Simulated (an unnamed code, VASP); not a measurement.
# Two plane-wave programs on SnO

File POSCAR:

```
SnO
1.0
    3.7926488455      0.0000000000      0.0000000000
    0.0000000000      3.7926488455      0.0000000000
    0.0000000000      0.0000000000      4.7582138958
Sn O
2 2
Direct
    0.5000000000      0.0000000000      0.2410340807
    0.0000000000      0.5000000000      0.7589659193
    0.0000000000      0.0000000000      0.0000000000
    0.5000000000      0.5000000000      0.0000000000
```

INCAR.step1

```
ALGO = Normal
EDIFF = 1E-5
ENCUT = 520
GGA = PE
GGA_COMPAT = F
ISIF = 2
ISMEAR = -1
KPAR = 4
LASPH = T
LCHARG = F
LREAL = F
LWAVE = T
NBANDS = 28
NELM = 120
PREC = Accurate
SIGMA = 0.02
```

The input INCAR.step2:

```
ALGO = Normal
EDIFF = 1E-6
ENCUT = 520
GGA = PE
GGA_COMPAT = F
HFSCREEN = 0.2079
ISIF = 2
ISMEAR = -1
ISTART = 1
KPAR = 4
LASPH = T
LCHARG = F
LHFCALC = T
LREAL = F
LWAVE = F
NBANDS = 28
NELM = 120
PREC = Accurate
PRECFOCK = Normal
SIGMA = 0.02
```

The input KPOINTS:

```
k-points
0
Gamma
  4 4 4
```

Input for the unnamed code:

```yaml
crystal:
  lattice:
    - [3.7926488455, 0.0, 0.0]
    - [0.0, 3.7926488455, 0.0]
    - [0.0, 0.0, 4.7582138958]
  atoms:
    - { symbol: Sn, position: [0.5, 0.0, 0.2410340807] }
    - { symbol: Sn, position: [0.0, 0.5, 0.7589659193] }
    - { symbol: O, position: [0.0, 0.0, 0.0] }
    - { symbol: O, position: [0.5, 0.5, 0.0] }
kpoints:
  mp_grid: { grid: [4, 4, 4] }
  band_path:
    path:
      - [0.0, 0.0, 0.0]
      - [0.0, 0.5, 0.0]
      - [0.5, 0.5, 0.0]
      - [0.0, 0.0, 0.5]
      - [0.0, 0.5, 0.5]
      - [0.5, 0.5, 0.5]
      - [0.05, 0.05, 0.0]
    npoints: 1
hamiltonian:
  xc: hse06
scf:
  occupations: { method: fermi_dirac, width: 0.02 }
  n_extra_bands: 5
output:
  forces: true
  stress: true
  eigenvalues: true
  write_density: true
  write_potential: true
  elf: true
  volumetric_format: npy
```

Alike in both runs: task single point; functional HSE06; k mesh 4 × 4 × 4; occupations fermi-dirac, width 0.02 eV; no spin polarisation.

|  | VASP | unnamed code |
| --- | --- | --- |
| version | VASP 6.6.1 | unnamed code |
| potentials or method | VASP PAW PBE potentials, release 64 (Sn_d, O) | plane waves, PAW |
| plane-wave cutoff (eV) | 520 | 420 |
| valence electrons in the cell | 40 | 40 |

The unnamed code gave:

| Property | Result |
| --- | --- |
| pressure (GPa) | 0.8 |
| traceless stress, the component that is largest in VASP (GPa) | 0.20 |
| rms of the force components (eV/Å) | 0.068 |

Q: Estimate VASP's values.

A: Pressure (GPa): 1.2; traceless stress, the component that is largest in VASP (GPa): 0.23; rms of the force components (eV/Å): 0.022.

Atom by atom the forces differ by 0.046 eV/Å (rms over components). The unnamed code's warnings: stress exchange threshold loose, stress scf threshold loose.

Run times:

- unnamed code: 41 s of wall time on 2 threads (processor not recorded), started by `dft run input.yaml --threads 2 --pin off --max-ram 2211MiB --backend cpu --events-out ev --progress --plain --runs-dir out`.

Each run was timed once on a host shared with other jobs, which can slow it. A run may also have computed things that aren't shown. The unnamed code was a development build. These times show the scale of the cost.
